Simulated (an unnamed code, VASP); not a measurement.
## Ge3Pt: VASP beside the unnamed code

```
CELL_PARAMETERS angstrom
4.14776 0.00000 0.00000
0.00000 4.14776 0.00000
0.00000 0.00000 4.14776
ATOMIC_POSITIONS crystal
Ge 0.00000 0.50000 0.50000
Ge 0.50000 0.00000 0.50000
Ge 0.50000 0.50000 0.00000
Pt 0.00000 0.00000 0.00000
```

Alike in both runs: functional PBE; k mesh 12 × 12 × 12; occupations gaussian, width 0.1 eV; no spin polarisation.

The unnamed code relaxed the structure, and its values are those at the end. VASP's run is a single point on that final structure, the one shown.

|  | VASP | unnamed code |
| --- | --- | --- |
| version | VASP 6.6.1 | unnamed code |
| potentials or method | VASP PAW PBE potentials, release 64 (Ge_d, Pt) | scalar-relativistic, plane waves, PAW |
| plane-wave cutoff (eV) | 520 | 420 |
| valence electrons in the cell | 52 | 60 |

|  | VASP | unnamed code | unnamed code less VASP |
| --- | --- | --- | --- |
| gap on the k mesh at the Fermi level (eV) | none | none | - |
| pressure (GPa) | 0.0 | 0.0 | +0.01 |

A gap of «none» marks a metal or a gap that the smearing closes. With one functional, cell and mesh, what is left measures potentials, basis and numerics. VASP's potentials hold 52 valence electrons a cell and the unnamed code's 60, so a difference there can come from the potentials and not from the codes.

Neither program's run includes spin-orbit coupling.

Time and hardware:

|  | VASP | unnamed code |
| --- | --- | --- |
| wall time | not given | 54 s |
| run on | 1 core | 1 thread |
| processor | AMD EPYC 7R13 (Zen 3) | Intel Xeon Platinum 8375C (Ice Lake) |
| launch command | `mpirun -np 1 vasp_std > vasp.out` | `dft run input.yaml --threads 1 --pin off --max-ram 2560MiB --backend cpu --events-out ev --progress --plain --runs-dir out` |

Each run was timed once on a shared host, so it is rough. The unnamed code's time covers its whole relaxation, of 4 steps. The unnamed code was a development build. These times show the scale of the cost.
